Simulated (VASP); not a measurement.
Write the native input for VASP 6.6.1 that does the following.

```yaml
Task: single point
Functional: PBEsol
Potentials_or_basis: VASP PAW PBE potentials, release 64 (Ac, O, Te)
Cutoff: 600 eV
k_mesh: 6 × 6 × 4
Occupations: gaussian, width 0.05 eV
Spin: no spin polarisation
Dipole_correction: no
Further_INCAR_settings: ALGO = Normal; EDIFF = 1e-06; NBANDS = 28
```

The structure of Ac2TeO2 lies in POSCAR:

```
Ac2TeO2
1.0
    4.4552464059      0.0000000000      0.0000000000
   -2.2276232029      3.8583565677      0.0000000000
    0.0000000000      0.0000000000      7.9793343005
Ac O Te
2 2 1
Direct
    0.3333333333      0.6666666667      0.3049497440
    0.6666666667      0.3333333333      0.6950502560
    0.3333333333      0.6666666667      0.6101085606
    0.6666666667      0.3333333333      0.3898914394
    0.0000000000      0.0000000000      0.0000000000
```

The input as run:

INCAR

```
ALGO = Normal
EDIFF = 1E-6
ENCUT = 600
GGA = PS
GGA_COMPAT = F
ISIF = 2
ISMEAR = 0
LASPH = T
LCHARG = F
LMAXMIX = 6
LREAL = F
LWAVE = F
NBANDS = 28
NELM = 200
PREC = Accurate
SIGMA = 0.05
```

KPOINTS

```
k-points
0
Gamma
  6 6 4
```

Potentials or basis: VASP PAW PBE potentials, release 64 (Ac, O, Te).

Launch:

```bash
$ cat potpaw_PBE.64/Ac/POTCAR potpaw_PBE.64/O/POTCAR potpaw_PBE.64/Te/POTCAR > POTCAR
$ mpirun -np 1 vasp_std > vasp.out
```

Results of the run:

```
Pressure               : -7.4 GPa
Largest force          : 0.049 eV/Å
Band gap on the k mesh : 0.89 eV (least direct gap 0.98 eV)
```

Caveat: the cell stands under tension; the PAW data sets were made with another functional, which shifts forces and pressure a little; spin-orbit coupling is left out, which moves the levels of the heavy elements.

Wall time 2.6 min on 1 thread of Intel(R) Xeon(R) 6975P-C (Granite Rapids), with other jobs on the host, peak memory 0.35 GiB.
